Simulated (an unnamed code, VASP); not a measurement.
**HfH2 in VASP and in the unnamed code**

Contents of INCAR:

```
SYSTEM = HfH2
PREC = Accurate
ENCUT = 520
EDIFF = 1E-6
ISMEAR = 0
SIGMA = 0.15
LREAL = .False.
LASPH = .True.
NELM = 100
ALGO = Normal
ISIF = 2
LWAVE = .False.
LCHARG = .False.
NBANDS = 13
```

Contents of KPOINTS:

```
regular mesh
0
Gamma
  22 22 22
  0 0 0
```

POSCAR

```
HfH2
1.0
   -1.7880114938      1.7880114938      2.0625982388
    1.7880114938     -1.7880114938      2.0625982388
    1.7880114938      1.7880114938     -2.0625982388
Hf H
1 2
Direct
    0.0000000000      0.0000000000      0.0000000000
    0.7500000000      0.2500000000      0.5000000000
    0.2500000000      0.7500000000      0.5000000000
```

Input for the unnamed code:

```yaml
crystal:
  lattice:
    - [-1.7880114938, 1.7880114938, 2.0625982388]
    - [1.7880114938, -1.7880114938, 2.0625982388]
    - [1.7880114938, 1.7880114938, -2.0625982388]
  atoms:
    - { symbol: Hf, position: [0.0, 0.0, 0.0] }
    - { symbol: H, position: [0.75, 0.25, 0.5] }
    - { symbol: H, position: [0.25, 0.75, 0.5] }
basis:
  ecutwfc: 420
kpoints:
  mp_grid: { grid: [22, 22, 22] }
hamiltonian:
  xc: lda
scf:
  occupations: { method: gaussian, width: 0.15 }
output:
  forces: true
  stress: true
  eigenvalues: true
```

Alike in both runs: task single point; functional LDA; k mesh 22 × 22 × 22; occupations gaussian, width 0.15 eV; no spin polarisation.

```csv
,VASP,unnamed code
version,VASP 6.6.1,unnamed code
potentials or method,"VASP PAW LDA potentials, release 64 (Hf_pv, H)","scalar-relativistic, plane waves, PAW"
plane-wave cutoff (eV),520,420
valence electrons in the cell,12,28
```

The unnamed code gave:

- gap on the k mesh at the Fermi level (eV): none
- pressure (GPa): -9.4
- traceless stress, the component that is largest in VASP (GPa): 4.11

Which values does VASP return?

gap on the k mesh at the Fermi level (eV): none; pressure (GPa): -9.6; traceless stress, the component that is largest in VASP (GPa): 4.13.

LDA's correlation is that of Perdew and Zunger in VASP and of Perdew and Wang (1992) in the unnamed code. A gap of «none» marks a metal or a gap that the smearing closes. VASP's potentials hold 12 valence electrons a cell and the unnamed code's 28, so a difference there can come from the potentials and not from the codes.

Spin-orbit coupling is off throughout.
